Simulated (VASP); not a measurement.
# CdGa15N15 (a cell with a defect) in VASP: further runs, part 2 of 2

VASP 6.6.1.

## Step 4: Single point, PBE

Input file INCAR:

```
SYSTEM = CdGa15N15
PREC = Accurate
ENCUT = 520
EDIFF = 1E-6
ISMEAR = 0
SIGMA = 0.01
LREAL = Auto
LASPH = .True.
NELM = 120
ALGO = Normal
ISIF = 2
LWAVE = .False.
LCHARG = .True.
GGA = PE
LELF = .True.
LVHAR = .True.
NBANDS = 162
NELECT = 280.0
GGA_COMPAT = .False.
ISYM = -1
```

Input file KPOINTS:

```
explicit points
1
Reciprocal
  0.25000000   0.25000000   0.25000000 1
```

Input file POSCAR:

```
CdGa15N15
1.0
    6.4372426918      0.0000000000      0.0000000000
   -3.2186213459      5.5748157015      0.0000000000
    0.0000000000      0.0000000000     10.4870679887
Ga N Cd
15 15 1
Direct
    0.3398794643      0.1684740211      0.2046532336
    0.1388745045      0.3519118927      0.5116091744
    0.3292647299      0.1626286308      0.7561812995
    0.1638599477      0.3385775694      0.9959530772
    0.3407698428      0.6689948910      0.2471440841
    0.1377768504      0.7838582911      0.5118501310
    0.3398372993      0.6675272022      0.7522803432
    0.1633333115      0.8282727383      0.9954823211
    0.8398238132      0.1640098543      0.2451809503
    0.8266374666      0.1604779799      0.7534751512
    0.6721070026      0.3385412715      0.9945572343
    0.8399592676      0.6762346541      0.2442606268
    0.6734691802      0.8409415782      0.5029859650
    0.8271225246      0.6638019131      0.7539073356
    0.6653319452      0.8351450789      0.9997165525
    0.1722198830      0.3385619388      0.1875358958
    0.3307560028      0.1668071932      0.9446279755
    0.1638567385      0.3301176607      0.6906992586
    0.3402589491      0.6687295082      0.4383961861
    0.1711604350      0.8307307960      0.1873680957
    0.3343946706      0.6686333541      0.9373797347
    0.1647919720      0.8305208831      0.6912653516
    0.8463368612      0.1580079085      0.4306758965
    0.6785444586      0.3398041295      0.1898723903
    0.8330475955      0.1668984982      0.9397855543
    0.6581777050      0.3278137731      0.7023508516
    0.8518080747      0.7043017554      0.4283301940
    0.6682399917      0.8345411908      0.1863286587
    0.8325438535      0.6703087777      0.9399834477
    0.6675464671      0.8327680718      0.6884303177
    0.6512400170      0.3327587826      0.4980793137
```

Potentials or basis: VASP PAW PBE potentials, release 64 (Ga_d, N, Cd).

Started as:

```
> cat potpaw_PBE.64/Ga_d/POTCAR potpaw_PBE.64/N/POTCAR potpaw_PBE.64/Cd/POTCAR > POTCAR
> mpirun -np 1 vasp_std > vasp.out
```

OUTCAR:

```text
SYSTEM = CdGa15N15
   PREC = Accurate
   ENCUT = 520
   EDIFF = 1E-6
   ISMEAR = 0
   LREAL = Auto
   LASPH = .True.
   NELM = 120
   ISIF = 2
   GGA = PE
   NELECT = 280.0
   ISYM = -1

 ion  position               nearest neighbor table
   1  0.340  0.168  0.205-  16 1.89  20 1.89  24 1.89  11 2.88   8 2.90   4 2.92
   2  0.139  0.352  0.512-  23 1.86  18 1.90  19 1.95   6 2.78  31 3.08
   3  0.329  0.163  0.756-  26 1.92  22 1.97  17 1.98  18 1.98  31 3.25
   4  0.164  0.339  0.996-  25 1.94  21 1.94  17 1.96  16 2.01   1 2.92
   5  0.341  0.669  0.247-  28 1.93  16 1.95  20 1.95  19 2.01
   6  0.138  0.784  0.512-  27 1.86  22 1.90  19 1.95   2 2.78  31 3.03
   7  0.340  0.668  0.752-  21 1.94  30 1.95  18 1.99  22 1.99
   8  0.163  0.828  0.995-  29 1.93  21 1.94  17 1.96  20 2.01   1 2.90
   9  0.840  0.164  0.245-  28 1.94  23 1.95  16 1.95  24 1.97  31 3.32
  10  0.827  0.160  0.753-  26 1.95  30 1.95  25 1.95  18 1.99  31 3.31
  11  0.672  0.339  0.995-  29 1.94  25 1.94  17 1.97  24 2.05   1 2.88
  12  0.840  0.676  0.244-  27 1.94  28 1.94  20 1.94  24 1.96  31 3.28
  13  0.673  0.841  0.503-  23 1.93  27 1.93  30 1.95  19 1.98  31 3.20  31 3.24
  14  0.827  0.664  0.754-  26 1.95  29 1.95  30 1.96  22 1.99  31 3.26
  15  0.665  0.835  1.000-  25 1.95  29 1.95  28 1.96  21 1.96
  16  0.172  0.339  0.188-   1 1.89   5 1.95   9 1.95   4 2.01
  17  0.331  0.167  0.945-   8 1.96   4 1.96  11 1.97   3 1.98
  18  0.164  0.330  0.691-   2 1.90   3 1.98   7 1.99  10 1.99
  19  0.340  0.669  0.438-   2 1.95   6 1.95  13 1.98   5 2.01
  20  0.171  0.831  0.187-   1 1.89  12 1.94   5 1.95   8 2.01
[... 8 lines left out ...]
  29  0.833  0.670  0.940-   8 1.93  11 1.94  14 1.95  15 1.95
  30  0.668  0.833  0.688-  13 1.95   7 1.95  10 1.95  14 1.96
  31  0.651  0.333  0.498-  26 2.14  23 2.18  27 2.20   6 3.03   2 3.08  13 3.20  13 3.24   3 3.25
                            14 3.26  12 3.28  10 3.31   9 3.32

IMPORTANT INFORMATION: All symmetrisations will be switched off!
NOSYMM: (Re-)initialisation of all symmetry stuff for point group C_1.

----------------------------------------------------------------------------------------

                                     Primitive cell

  volume of cell :     376.3436

  direct lattice vectors                    reciprocal lattice vectors
     6.437242692  0.000000000  0.000000000     0.155346015  0.089689064  0.000000000
    -3.218621346  5.574815702  0.000000000     0.000000000  0.179378127  0.000000000
     0.000000000  0.000000000 10.487067989     0.000000000  0.000000000  0.095355537

  length of vectors
     6.437242692  6.437242692 10.487067989     0.179378127  0.179378127  0.095355537

  position of ions in fractional coordinates (direct lattice)
     0.339879464  0.168474021  0.204653234
     0.138874505  0.351911893  0.511609174
     0.329264730  0.162628631  0.756181299
     0.163859948  0.338577569  0.995953077
     0.340769843  0.668994891  0.247144084
     0.137776850  0.783858291  0.511850131
[... 23 lines left out ...]
     0.667546467  0.832768072  0.688430318
     0.651240017  0.332758783  0.498079314

  ion indices of the primitive-cell ions
   primitive index   ion index
                 1           1
                 2           2
                 3           3
                 4           4
                 5           5
                 6           6
[... 23 lines left out ...]
                30          30
                31          31

----------------------------------------------------------------------------------------

 KPOINTS: explicit points

Read explicit list of k-points.

 Found      1 k-points:

 Following reciprocal coordinates:
            Coordinates               Weight
  0.250000  0.250000  0.250000      1.000000
   k-points           NKPTS =      1   k-points in BZ     NKDIM =      1   number of bands    NBANDS=    162
   number of dos      NEDOS =    301   number of ions     NIONS =     31
   total plane-waves  NPLWV = 184320
   dimension x,y,z NGX =    48 NGY =   48 NGZ =   80
   dimension x,y,z NGXF=    96 NGYF=   96 NGZF=  160
   ions per type =              15  15   1
   NGX,Y,Z   is equivalent  to a cutoff of  12.40, 12.40, 12.68 a.u.
   NGXF,Y,Z  is equivalent  to a cutoff of  24.79, 24.79, 25.36 a.u.
 SYSTEM =  CdGa15N15
   PREC   = accura    normal or accurate (medium, high low for compatibility)
   ISTART =      0    job   : 0-new  1-cont  2-samecut
   ICHARG =      2    charge: 1-file 2-atom 10-const
   ISPIN  =      1    spin polarized calculation?
   LNONCOLLINEAR =      F non collinear calculations
   LSORBIT =      F    spin-orbit coupling
   LASPH  =      T    aspherical Exc in radial PAW
   ENCUT  =  520.0 eV  38.22 Ry    6.18 a.u.  11.97 11.97 19.50*2*pi/ulx,y,z
   NELM   =    120;   NELMIN=  2; NELMDL= -5     # of ELM steps
   EDIFF  = 0.1E-05   stopping-criterion for ELM
   LREAL  =      T    real-space projection
   EDIFFG = 0.1E-04   stopping-criterion for IOM
   NSW    =      0    number of steps for IOM
   IBRION =     -1    ionic relax: 0-MD 1-quasi-New 2-CG
   NFREE  =      0    steps in history (QN), initial steepest desc. (CG)
   ISIF   =      2    stress and relaxation
   ISYM   =     -1    0-nonsym 1-usesym 2-fastsym
   POTIM  = 0.5000    time-step for ionic-motion
   TEBEG  =    0.0;   TEEND  =   0.0 temperature during run
   PSTRESS=    0.0 pullay stress
   NELECT =     280.0000    total number of electrons
   NUPDOWN=      -1.0000    fix difference up-down
   EMIN   =  10.00;   EMAX   =-10.00  energy-range for DOS
   EFERMI =   0.00;   METHOD = LEGACY
   ISMEAR =     0;   SIGMA  =   0.01  broadening in eV -4-tet -1-fermi 0-gaus
   EFERMI_NEDOS =   21; number of points for ismear=-14 and -15
   IALGO  =     38    algorithm
   IMIX   =      4    mixing-type and parameters
     AMIX     =   0.40;   BMIX     =  1.00
     AMIX_MAG =   1.60;   BMIX_MAG =  1.00
  volume/ion in A,a.u.               =      12.14        81.93
  Fermi-wavevector in a.u.,A,eV,Ry     =   1.483426  2.803269 29.940355  2.200554
  Thomas-Fermi vector in A             =   2.597089
   LORBIT       =      0    0 simple, 1 ext, 2 COOP (PROOUT), +10 PAW based schemes
   GGA     = PE    functional components
   LHFCALC =     F    Hartree Fock is set to
   AEXX    =    0.0000 exact exchange contribution
   IVDW    =     0    specifies the selected vdW correction
   LEPSILON=     F    determine dielectric tensor
   LRPA    =     F    only Hartree local field effects (RPA)
 non-spin polarized calculation
 Gauss-broadening in eV      SIGMA  =   0.01
  energy-cutoff  :      520.00
  volume of cell :      376.34
 maximum number of plane-waves:     10144
 NGX is ok and might be reduce to    48
   NGX = 23   NGY = 23   NGZ = 39

 number of electron     280.0000033 magnetization

 Free energy of the ion-electron system (eV)
  ---------------------------------------------------
  ext. energy  EPLUGINS =         0.00000000
  ---------------------------------------------------
  free energy    TOTEN  =      -193.87603025 eV

  energy without entropy =     -193.87603025  energy(sigma->0) =     -193.87603025

 E-fermi :   4.4279     XC(G=0): -11.3441

 val. band max:        4.3734772145   @ k =   0.2500   0.2500   0.2500
 cond. band min:       5.8628384654   @ k =   0.2500   0.2500   0.2500
 fundamental gap:      1.4893612509
 Fermi energy:         4.4279156878

 k-point     1 :       0.2500    0.2500    0.2500
  band No.  band energies     occupation
      1     -10.8659      2.00000
      2     -10.6436      2.00000
      3     -10.5775      2.00000
      4     -10.4939      2.00000
      5     -10.4333      2.00000
      6     -10.3583      2.00000
[... 144 lines left out ...]
    151      10.6027      0.00000
    152      10.7136      0.00000
 [bands above 152 left out]

------------------------ aborting loop because EDIFF is reached ----------------------------------------

  FORCE on cell =-STRESS in cart. coord.  units (eV):
  Direction    XX          YY          ZZ          XY          YZ          ZX
  --------------------------------------------------------------------------------------
  -------------------------------------------------------------------------------------
  Total       -9.6928523    -13.2942313     -3.9757094     -7.7555600     -1.4084221     -1.8874682
  in kB      -41.2646054    -56.5964683    -16.9254700    -33.0171255     -5.9959627     -8.0353675
  external PRESSURE =     -38.2621812 kB  Pullay stress =       0.0000000 kB

 VOLUME and BASIS-vectors are now :
 -----------------------------------------------------------------------------
  energy-cutoff  :      520.00
  volume of cell :      376.34
      direct lattice vectors                 reciprocal lattice vectors
     6.437242692  0.000000000  0.000000000     0.155346015  0.089689064  0.000000000
    -3.218621346  5.574815702  0.000000000     0.000000000  0.179378127  0.000000000
     0.000000000  0.000000000 10.487067989     0.000000000  0.000000000  0.095355537

 POSITION                                       TOTAL-FORCE (eV/Angst)
 -----------------------------------------------------------------------------------
      1.64563      0.93921      2.14621         0.011762      0.012367     -0.016736
     -0.23870      1.96184      5.36528        -0.016369     -0.021493     -0.015200
      1.59612      0.90662      7.93012        -0.006040     -0.001154      0.019801
     -0.03495      1.88751     10.44463         0.002535     -0.009640     -0.024577
      0.04038      3.72952      2.59182        -0.001994     -0.001280      0.000745
     -1.63604      4.36987      5.36781         0.006332     -0.019080      0.002654
[... 23 lines left out ...]
      1.61679      4.64253      7.21962        -0.003829      0.000467      0.007841
      3.12117      1.85507      5.22339        -0.044752     -0.022422     -0.046324
 -----------------------------------------------------------------------------------
    total drift:                               -0.009238     -0.005215     -0.000169

  FREE ENERGIE OF THE ION-ELECTRON SYSTEM (eV)
  ---------------------------------------------------
  free  energy   TOTEN  =      -193.8760302466 eV

  energy  without entropy=     -193.8760302466  energy(sigma->0) =     -193.87603025
```

Wall time 2.7 min (1 thread of Intel Xeon Platinum 8488C (Sapphire Rapids), shared host); peak memory 0.45 GiB.

Results:

```yaml
Free_energy: -193.8760 eV
Largest_force: 0.096 eV/Å
```

Forces in eV/Å, atoms in the order of the input:
```
Ga   0.012  0.012 -0.017
Ga  -0.016 -0.021 -0.015
Ga  -0.006 -0.001  0.020
Ga   0.003 -0.010 -0.025
Ga  -0.002 -0.001  0.001
Ga   0.006 -0.019  0.003
Ga  -0.003 -0.001  0.013
Ga  -0.003 -0.001 -0.023
Ga  -0.005  0.011  0.009
Ga  -0.015  0.000  0.024
Ga  -0.005 -0.010 -0.018
Ga   0.008 -0.004  0.011
Ga   0.013  0.002 -0.017
Ga  -0.012 -0.006  0.006
Ga   0.005  0.008  0.003
N    0.001 -0.004  0.001
N    0.002  0.003 -0.012
N    0.017  0.007 -0.012
N    0.002  0.017 -0.004
N   -0.004 -0.009  0.007
N   -0.011  0.004  0.018
N    0.008  0.011 -0.008
N    0.068 -0.028 -0.018
N   -0.005  0.005  0.015
N   -0.002  0.002  0.011
N    0.011 -0.001  0.096
N   -0.017  0.061 -0.035
N   -0.006 -0.006 -0.017
N    0.007  0.004  0.023
N   -0.004  0.000  0.008
Cd  -0.045 -0.022 -0.046
```

Caveat: the cell carries a net charge on a neutralising background, which shifts energy and pressure; the cell is charged against a uniform background, so pressure and absolute levels hang on convention.
